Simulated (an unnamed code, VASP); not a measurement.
## One calculation of Tl, two programs

INCAR

```
PREC = Accurate
ENCUT = 520
EDIFF = 1E-6
ISMEAR = -1
SIGMA = 0.1
LREAL = False
LASPH = True
NELM = 100
ALGO = Normal
ISIF = 2
LWAVE = False
LCHARG = True
GGA = RP
LELF = True
LVHAR = True
NBANDS = 20
```

Contents of KPOINTS:

```
regular mesh
0
Gamma
  12 12 11
```

POSCAR

```
Tl
1.0
   -4.0862333884      4.0069965288      1.6623796831
    4.0069965288     -4.0862333884      1.6623796831
    2.2657317335      2.2657317335     -1.8075021365
Tl
2
Direct
    0.9974817750      0.0025182250      1.0000000000
    0.7525182250      0.2474817750      0.5000000000
```

Input for the unnamed code:

```yaml
crystal:
  lattice:
    - [-4.0862333884, 4.0069965288, 1.6623796831]
    - [4.0069965288, -4.0862333884, 1.6623796831]
    - [2.2657317335, 2.2657317335, -1.8075021365]
  atoms:
    - { symbol: Tl, position: [0.997481775, 0.002518225, 1.0] }
    - { symbol: Tl, position: [0.752518225, 0.247481775, 0.5] }
hamiltonian:
  xc: rpbe
  pseudopotentials:
    kind: paw
    paw:
      Tl: "pseudopotentials/Tl.paw"
basis:
  ecutwfc: 420
  fft_grid_basis: typed
kpoints:
  mp_grid: { grid: [12, 12, 11], shift: [0, 0, 0] }
magnetization:
  spin_polarized: false
scf:
  occupations: { method: fermi_dirac, width: 0.1 }
  lower_state_search: "off"
output:
  stress: true
```

Alike in both runs: task single point; functional RPBE; k mesh 12 × 12 × 11; occupations fermi-dirac, width 0.1 eV; no spin polarisation.

```csv
,VASP,unnamed code
version,VASP 6.6.1,unnamed code
potentials or method,"VASP PAW PBE potentials, release 64 (Tl_d)","plane waves (420 eV) with PAW, scalar-relativistic"
plane-wave cutoff (eV),520,420
valence electrons in the cell,26,26
```

```csv
,VASP,unnamed code,unnamed code less VASP
pressure (GPa),3.4,3.5,+0.07
"traceless stress, the component that is largest in VASP (GPa)",0.21,0.21,0.000
```

VASP's potentials were made for PBE, not for RPBE. With one functional, cell and mesh, what is left measures potentials, basis and numerics.

Neither program's run includes spin-orbit coupling.

How long it took:

|  | unnamed code | VASP |
| --- | --- | --- |
| wall time | 16 s | not given |
| run on | 2 threads | 1 core |
| processor | Arm Neoverse N1 | Intel Xeon 6975P-C (Granite Rapids) |
| launch command | not recorded | `mpirun -np 1 vasp_std > vasp.out` |

Each time is that of a single run on a host shared with other jobs, which can slow it. A time includes anything else that the run computed. The unnamed code was a development build.
